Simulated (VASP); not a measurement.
Set up this calculation in VASP 6.6.1, as the native input.

```
Task                   : relaxation of shape and atoms at fixed volume
Functional             : r2SCAN
Potentials or basis    : VASP PAW PBE potentials, release 64 (Na_pv)
Cutoff                 : 600 eV
k mesh                 : 15 × 15 × 8
Occupations            : gaussian, width 0.1 eV
Spin                   : no spin polarisation
Dipole correction      : no
Further INCAR settings : ALGO = Normal; EDIFF = 1e-07; IBRION = 2; EDIFFG = -0.01; NSW = 50; ISIF = 4
```

Crystal: Na.

```
Na
1.0
     3.80430    0.00000    0.00000
    -1.90215    3.29462    0.00000
     0.00000    0.00000    6.21493
Na
2
Direct
  0.33333 0.66667 0.25000
  0.66667 0.33333 0.75000
```

This isn't the form of Na at room conditions, which is bcc.

One way to write it, as run:

POSCAR

```
Na
1.0
    3.8042994555      0.0000000000      0.0000000000
   -1.9021497277      3.2946199721      0.0000000000
    0.0000000000      0.0000000000      6.2149346559
Na
2
Direct
    0.3333333333      0.6666666667      0.2500000000
    0.6666666667      0.3333333333      0.7500000000
```

INCAR.step1

```
ALGO = Normal
EDIFF = 1E-4
ENCUT = 600
GGA = PE
ISMEAR = 0
LASPH = T
LCHARG = F
LREAL = F
LWAVE = T
NELM = 60
PREC = Accurate
SIGMA = 0.1
```

INCAR.step2

```
ALGO = Normal
EDIFF = 1E-7
EDIFFG = -0.01
ENCUT = 600
IBRION = 2
ISIF = 4
ISMEAR = 0
ISTART = 1
LASPH = T
LCHARG = F
LMIXTAU = T
LREAL = F
LWAVE = F
METAGGA = R2SCAN
NELM = 60
NSW = 50
PREC = Accurate
SIGMA = 0.1
```

KPOINTS

```
k-points
0
Gamma
  15 15 8
```

Potentials or basis: VASP PAW PBE potentials, release 64 (Na_pv).

Command:

```console
$ cat potpaw_PBE.64/Na_pv/POTCAR > POTCAR
$ cp INCAR.step1 INCAR
$ mpirun -np 1 vasp_std > vasp.out
$ cp INCAR.step2 INCAR
$ mpirun -np 1 vasp_std > vasp.out
```

It gave:

| Item | Value |
| --- | --- |
| Pressure after relaxing | -0.3 GPa |
| Band gap on the k mesh | zero (bands 7 and 8 overlap by 4.43 eV) |

Caveat: the PAW data sets were made with another functional, which shifts forces and pressure a little.

It took 17 min on 1 thread of Oxide Virtual Turin-like Processor, with other jobs on the host, peak memory 0.25 GiB.
